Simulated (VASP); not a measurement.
# GaP (Imm2) in VASP: a series of runs, part 2 of 2

VASP 6.6.1. Earlier steps stand in the parts before.

### Step 4. Single point, PBE (strain -0.0300 x Voigt [0, 0, 0, 1, 0, 0])

INCAR reads:

```
SYSTEM = GaP
PREC = Accurate ; ENCUT = 500
EDIFF = 1E-6 ; ISMEAR = 0
SIGMA = 0.05 ; LREAL = .False.
LASPH = .True. ; NELM = 120
ALGO = Normal ; ISIF = 2
LWAVE = .False. ; LCHARG = .True.
GGA = PE ; LELF = .True.
LVHAR = .True. ; NBANDS = 16
GGA_COMPAT = .False.
```

KPOINTS reads:

```
regular mesh
0
Gamma
  8 8 8
  0 0 0
```

POSCAR reads:

```
GaP
1.0
    0.0000000000      2.7112487588      2.7112487588
    2.7525368110     -0.0412880522      2.7525368110
    2.7525368110      2.7525368110     -0.0412880522
Ga P
1 1
Direct
    0.0000000000      0.0000000000      0.0000000000
    0.7500000000      0.7500000000      0.7500000000
```

Potentials or basis: VASP PAW PBE potentials, release 64 (Ga_d, P).

The run is started by

```sh
> cat potpaw_PBE.64/Ga_d/POTCAR potpaw_PBE.64/P/POTCAR > POTCAR
> mpirun -np 1 vasp_std > vasp.out
```

OUTCAR:

```text
SYSTEM = GaP
   PREC = Accurate
   ENCUT = 500
   EDIFF = 1E-6
   ISMEAR = 0
   LREAL = .False.
   LASPH = .True.
   NELM = 120
   ISIF = 2
   GGA = PE

 ion  position               nearest neighbor table
   1  0.000  0.000  0.000-   2 2.36   2 2.36   2 2.41   2 2.41
   2  0.750  0.750  0.750-   1 2.36   1 2.36   1 2.41   1 2.41

  LATTYP: Found a body centered orthorhombic cell.
 ALAT       =     3.8342847657
 B/A-ratio  =     1.0304568528
 C/A-ratio  =     1.4357498095

  Lattice vectors:

 A1 = (  -2.7525368110,   0.0412880522,  -2.7525368110)
 A2 = (  -2.7525368110,  -0.0412880522,   2.7525368110)
 A3 = (   2.7525368110,   2.7525368110,  -0.0412880522)

Analysis of symmetry for initial positions (statically):
=====================================================================
 Subroutine PRICEL returns:
 Original cell was already a primitive cell.

 Routine SETGRP: Setting up the symmetry group for a
 body centered orthorhombic supercell.

 Subroutine GETGRP returns: Found  4 space group operations
 (whereof  4 operations were pure point group operations)
 out of a pool of  8 trial point group operations.

The static configuration has the point symmetry C_2v.

Analysis of symmetry for dynamics (positions and initial velocities):
=====================================================================
 Subroutine PRICEL returns:
 Original cell was already a primitive cell.

 Routine SETGRP: Setting up the symmetry group for a
 body centered orthorhombic supercell.

 Subroutine GETGRP returns: Found  4 space group operations
 (whereof  4 operations were pure point group operations)
 out of a pool of  8 trial point group operations.

The dynamic configuration has the point symmetry C_2v.

 Subroutine INISYM returns: Found  4 space group operations
 (whereof  4 operations are pure point group operations),
 and found     1 'primitive' translations

[... 105 lines left out ...]
   NELECT =      18.0000    total number of electrons
   NUPDOWN=      -1.0000    fix difference up-down
   EMIN   =  10.00;   EMAX   =-10.00  energy-range for DOS
   EFERMI =   0.00;   METHOD = LEGACY
   ISMEAR =     0;   SIGMA  =   0.05  broadening in eV -4-tet -1-fermi 0-gaus
   EFERMI_NEDOS =   21; number of points for ismear=-14 and -15
   IALGO  =     38    algorithm
   IMIX   =      4    mixing-type and parameters
     AMIX     =   0.40;   BMIX     =  1.00
     AMIX_MAG =   1.60;   BMIX_MAG =  1.00
  volume/ion in A,a.u.               =      20.85       140.70
  Fermi-wavevector in a.u.,A,eV,Ry     =   1.237243  2.338051 20.827403  1.530771
  Thomas-Fermi vector in A             =   2.371818
   LORBIT       =      0    0 simple, 1 ext, 2 COOP (PROOUT), +10 PAW based schemes
   GGA     = PE    functional components
   LHFCALC =     F    Hartree Fock is set to
   AEXX    =    0.0000 exact exchange contribution
   IVDW    =     0    specifies the selected vdW correction
   LEPSILON=     F    determine dielectric tensor
   LRPA    =     F    only Hartree local field effects (RPA)
 non-spin polarized calculation
 Gauss-broadening in eV      SIGMA  =   0.05
  energy-cutoff  :      500.00
  volume of cell :       41.70
 maximum number of plane-waves:      1073
   NGX = 13   NGY = 15   NGZ = 15

 number of electron      18.0000004 magnetization

 Free energy of the ion-electron system (eV)
  ---------------------------------------------------
  ext. energy  EPLUGINS =         0.00000000
  ---------------------------------------------------
  free energy    TOTEN  =        -9.11576824 eV

  energy without entropy =       -9.11576824  energy(sigma->0) =       -9.11576824

 E-fermi :   4.6120     XC(G=0):  -9.6985

 val. band max:        4.4003751536   @ k =   0.0000   0.0000   0.0000
 cond. band min:       5.8145422995   @ k =   0.5000   0.0000   0.0000
 fundamental gap:      1.4141671460
 Fermi energy:         4.6120140878

 k-point     1 :       0.0000    0.0000    0.0000
  band No.  band energies     occupation
      1     -10.1550      2.00000
      2     -10.1525      2.00000
      3     -10.1486      2.00000
      4     -10.0609      2.00000
      5     -10.0605      2.00000
      6      -7.9199      2.00000
[... 433 lines left out ...]
      3     -10.1133      2.00000
      4     -10.0778      2.00000
      5     -10.0486      2.00000
      6      -6.3397      2.00000
[... 8 lines left out ...]
     15      15.7236      0.00000
     16      17.3719      0.00000

 [... further k-points ...]
[... 5 lines left out ...]
  --------------------------------------------------------------------------------------
  -------------------------------------------------------------------------------------
  Total        0.0150642      0.0271992      0.0271992      0.0000000      0.6452701      0.0000000
  in kB        0.5787954      1.0450460      1.0450460      0.0000000     24.7925068      0.0000000
  external PRESSURE =       0.8896291 kB  Pullay stress =       0.0000000 kB

 VOLUME and BASIS-vectors are now :
 -----------------------------------------------------------------------------
  energy-cutoff  :      500.00
  volume of cell :       41.70
      direct lattice vectors                 reciprocal lattice vectors
     0.000000000  2.711248759  2.711248759    -0.181650613  0.184416866  0.184416866
     2.752536811 -0.041288052  2.752536811     0.181650613 -0.178966122  0.178966122
     2.752536811  2.752536811 -0.041288052     0.181650613  0.178966122 -0.178966122

 POSITION                                       TOTAL-FORCE (eV/Angst)
 -----------------------------------------------------------------------------------
      0.00000      0.00000      0.00000         0.198691      0.000000      0.000000
      4.12881      4.06687      4.06687        -0.198691     -0.000000     -0.000000
 -----------------------------------------------------------------------------------
    total drift:                                0.000296     -0.000001     -0.000001

  FREE ENERGIE OF THE ION-ELECTRON SYSTEM (eV)
  ---------------------------------------------------
  free  energy   TOTEN  =        -9.1157682355 eV

  energy  without entropy=       -9.1157682355  energy(sigma->0) =       -9.11576824
```

OSZICAR:

```text
N       E                     dE             d eps       ncg     rms          rms(c)
DAV:   1     0.805806776189E+02    0.80581E+02   -0.88069E+03  3136   0.157E+03
DAV:   2    -0.302062529259E+01   -0.83601E+02   -0.79288E+02  3512   0.308E+02
DAV:   3    -0.927246983260E+01   -0.62518E+01   -0.62295E+01  3632   0.655E+01
DAV:   4    -0.937653488965E+01   -0.10407E+00   -0.10404E+00  3880   0.926E+00
DAV:   5    -0.937847602891E+01   -0.19411E-02   -0.19410E-02  3800   0.110E+00    0.412E+00
DAV:   6    -0.913991824298E+01    0.23856E+00   -0.37885E-01  4696   0.101E+01    0.271E+00
DAV:   7    -0.911486633697E+01    0.25052E-01   -0.90726E-02  4040   0.199E+00    0.109E+00
DAV:   8    -0.911521006076E+01   -0.34372E-03   -0.13037E-02  3624   0.135E+00    0.178E-01
DAV:   9    -0.911561777800E+01   -0.40772E-03   -0.12952E-03  3872   0.496E-01    0.820E-02
DAV:  10    -0.911569460323E+01   -0.76825E-04   -0.11233E-04  4696   0.111E-01    0.407E-02
DAV:  11    -0.911576847417E+01   -0.73871E-04   -0.97113E-05  3648   0.806E-02    0.499E-03
DAV:  12    -0.911576823547E+01    0.23870E-06   -0.33354E-06  3720   0.229E-02
   1 F= -.91157682E+01 E0= -.91157682E+01  d E =-.912295E-12
```

stdout:

```text
POSCAR found type information on POSCAR GaP
 POSCAR found :  2 types and       2 ions
 scaLAPACK will be used
 LDA part: xc-table for (Slater+PW92), standard interpolation
 POSCAR, INCAR and KPOINTS ok, starting setup
 FFT: planning ... GRIDC
 FFT: planning ... GRID_SOFT
 FFT: planning ... GRID
 WAVECAR not read
 entering main loop
```

Wall time 79 s (1 thread of Intel Xeon 8259CL, shared host); peak memory 0.19 GiB.

What came out:

| Property | Result |
| --- | --- |
| Free energy | -9.1158 eV |
| Pressure | 0.1 GPa |
| Largest force | 0.199 eV/Å |
| Band gap on the k mesh | 1.41 eV, indirect (least direct gap 1.51 eV) |

Forces on the atoms (eV/Å):
```
Ga   0.199  0.000  0.000
P   -0.199  0.000  0.000
```

Caveat: the cell differs from its parent crystal (strain -0.0300 x Voigt [0, 0, 0, 1, 0, 0]). A k mesh can miss the band edges.

### Step 5. Single point, PBE (strain +0.0150 x Voigt [0, 0, 0, 1, 0, 0])

INCAR reads:

```
SYSTEM = GaP
  PREC = Accurate
  ENCUT = 500
  EDIFF = 1E-6
  ISMEAR = 0
  SIGMA = 0.05
  LREAL = .False.
  LASPH = .True.
  NELM = 120
  ALGO = Normal
  ISIF = 2
  LWAVE = .False.
  LCHARG = .True.
  GGA = PE
  LELF = .True.
  LVHAR = .True.
  NBANDS = 16
  GGA_COMPAT = .False.
```

KPOINTS is that of step 4.

POSCAR reads:

```
GaP
1.0
    0.0000000000      2.7731808371      2.7731808371
    2.7525368110      0.0206440261      2.7525368110
    2.7525368110      2.7525368110      0.0206440261
Ga P
1 1
Direct
    0.0000000000      0.0000000000      0.0000000000
    0.7500000000      0.7500000000      0.7500000000
```

The run is started by

```sh
> cat potpaw_PBE.64/Ga_d/POTCAR potpaw_PBE.64/P/POTCAR > POTCAR
> mpirun -np 1 vasp_std > vasp.out
```

Run time: 82 s. Hardware: 1 thread of Intel Xeon 8259CL, shared host; peak memory 0.2 GiB.

It converged, with:

```yaml
Free_energy: -9.1230 eV
Pressure: 0.0 GPa
Largest_force: 0.099 eV/Å
Band_gap_on_the_k_mesh: 1.50 eV, indirect (least direct gap 1.55 eV)
```

Forces on the atoms (eV/Å):
```
Ga  -0.099  0.000  0.000
P    0.099  0.000  0.000
```

Stress tensor (GPa, compression positive):
```
-0.01  0.00  0.00
 0.00  0.00 -1.24
 0.00 -1.24  0.00
```

Levels at points of the mesh, in eV from the valence-band top:
```tsv
k point	band 6	band 7	band 8	band 9	band 10	band 11	band 12	band 13
(0.00, 0.00, 0.00)	-12.29	-0.04	-0.02	0.00	1.55	3.77	3.88	3.98
(0.50, 0.00, 0.00)	-10.36	-6.48	-1.06	-1.06	1.62	4.67	4.79	8.23
(0.00, 0.50, 0.00)	-10.28	-6.50	-1.13	-1.13	1.50	4.62	4.74	8.18
(0.50, 0.50, 0.00)	-9.46	-6.64	-2.60	-2.60	1.69	1.82	10.31	10.34
(0.00, 0.50, 0.50)	-9.47	-6.64	-2.67	-2.53	1.65	1.87	10.33	10.37
```

Caveat: the cell differs from its parent crystal (strain +0.0150 x Voigt [0, 0, 0, 1, 0, 0]).

### Step 6. Single point, PBE (strain +0.0525 x Voigt [0, 0, 0, 1, 0, 0])

INCAR reads:

```
PREC = Accurate ; ENCUT = 500
EDIFF = 1E-6 ; ISMEAR = 0
SIGMA = 0.05 ; LREAL = F
LASPH = T ; NELM = 120
ALGO = Normal ; ISIF = 2
LWAVE = F ; LCHARG = T
GGA = PE ; LELF = T
LVHAR = T ; NBANDS = 16
GGA_COMPAT = F
```

KPOINTS reads:

```
regular mesh
0
Gamma
  8 8 8
```

POSCAR reads:

```
GaP
1.0
    0.0000000000      2.8247909023      2.8247909023
    2.7525368110      0.0722540913      2.7525368110
    2.7525368110      2.7525368110      0.0722540913
Ga P
1 1
Direct
    0.0000000000      0.0000000000      0.0000000000
    0.7500000000      0.7500000000      0.7500000000
```

Potentials or basis: VASP PAW PBE potentials, release 64 (Ga_d, P).

The run is started by

```sh
> cat potpaw_PBE.64/Ga_d/POTCAR potpaw_PBE.64/P/POTCAR > POTCAR
> mpirun -np 1 vasp_std > vasp.out
```

Run time: 88 s. Hardware: 1 thread of Intel Xeon 8259CL, shared host; peak memory 0.2 GiB.

The run converged. Its results:

```
Free energy            : -9.0957 eV
Pressure               : 0.3 GPa
Largest force          : 0.350 eV/Å
Band gap on the k mesh : 1.29 eV, indirect (least direct gap 1.43 eV)
```

Forces on the atoms (eV/Å):
```
Ga  -0.350  0.000  0.000
P    0.350  0.000  0.000
```

Stress tensor (GPa, compression positive):
```
 0.22  0.00  0.00
 0.00  0.37 -4.35
 0.00 -4.35  0.37
```

Levels at points of the mesh, in eV from the valence-band top:
```csv
k point,band 5,band 6,band 7,band 8,band 9,band 10,band 11,band 12,band 13,band 14
"(0.00, 0.00, 0.00)",-14.50,-12.37,-0.15,-0.11,0.00,1.43,3.46,3.91,4.19,8.63
"(0.50, 0.00, 0.00)",-14.50,-10.53,-6.52,-1.05,-1.04,1.70,4.54,4.96,8.21,10.45
"(0.00, 0.50, 0.00)",-14.49,-10.25,-6.59,-1.29,-1.25,1.29,4.36,4.76,8.05,10.62
"(0.50, 0.50, 0.00)",-14.48,-9.52,-6.70,-2.66,-2.66,1.63,1.76,9.95,10.18,11.13
"(0.00, 0.50, 0.50)",-14.48,-9.55,-6.69,-2.91,-2.40,1.38,2.04,10.24,10.37,10.83
```

Caveat: the cell differs from its parent crystal (strain +0.0525 x Voigt [0, 0, 0, 1, 0, 0]).

### Step 7. Summary

| cell | gap on the mesh (eV) | pressure (GPa) | largest force (eV/Å) |
| --- | --- | --- | --- |
| a = 3.776, b = 3.894, c = 3.894 Å, angles 62.0, 61.0, 61.0°, 2 atoms | 1.24 | 0.4 | 0.40 |
| a = 3.980, b = 3.893, c = 3.893 Å, angles 58.5, 59.3, 59.3°, 2 atoms | 1.33 | 0.2 | 0.30 |
| a = 3.834, b = 3.893, c = 3.893 Å, angles 61.0, 60.5, 60.5°, 2 atoms | 1.41 | 0.1 | 0.20 |
| a = 3.922, b = 3.893, c = 3.893 Å, angles 59.5, 59.8, 59.8°, 2 atoms | 1.50 | 0.0 | 0.10 |
| a = 3.995, b = 3.893, c = 3.893 Å, angles 58.3, 59.1, 59.1°, 2 atoms | 1.29 | 0.3 | 0.35 |

Alike in all rows: task single point; level PBE; potentials or basis VASP PAW PBE potentials, release 64 (Ga_d, P); no spin polarisation; k mesh 8 × 8 × 8; cutoff (eV) 500; smearing gaussian 0.05 eV.

Total energies depend on the potentials used, so only differences within one code and one set of settings carry meaning.
